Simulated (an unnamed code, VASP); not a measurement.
## One calculation of Te, two programs

```xyz
1
Lattice="3.2311 0.0000 0.0000 0.0000 3.2311 0.0000 0.0000 0.0000 3.2311" Properties=species:S:1:pos:R:3 pbc="T T T"
Te    0.0000    0.0000    0.0000
```

Alike in both runs: task single point; functional r2SCAN; k mesh 11 × 11 × 11; occupations fermi-dirac, width 0.1 eV; no spin polarisation.

|  | VASP | unnamed code |
| --- | --- | --- |
| version | VASP 6.6.1 | unnamed code |
| potentials or method | VASP PAW PBE potentials, release 64 (Te) | plane waves (500 eV) with PAW, scalar-relativistic |
| plane-wave cutoff (eV) | 520 | 500 |
| valence electrons in the cell | 6 | 16 |

```csv
,VASP,unnamed code,unnamed code less VASP
pressure (GPa),-2.0,-2.0,+0.04
```

VASP's potentials were made for PBE, not for r2SCAN. With one functional, cell and mesh, what is left measures potentials, basis and numerics. VASP's potentials hold 6 valence electrons a cell and the unnamed code's 16, so a difference there can come from the potentials and not from the codes.

Neither program's run includes spin-orbit coupling.

How long it took:

|  | VASP | unnamed code |
| --- | --- | --- |
| wall time | not given | 6 s |
| run on | 1 core | 1 thread |
| processor | AMD EPYC 7R13 (Zen 3) | Intel Xeon Platinum 8259CL (Skylake/Cascade Lake) |
| launch command | `mpirun -np 1 vasp_std > vasp.out` | `dft run input.yaml --threads 1 --pin off --max-ram 3584MiB --backend cpu --events-out ev --progress --plain --runs-dir out` |

Each run was timed once on a shared host, so it is rough. A time includes anything else that the run computed. The unnamed code was a development build.
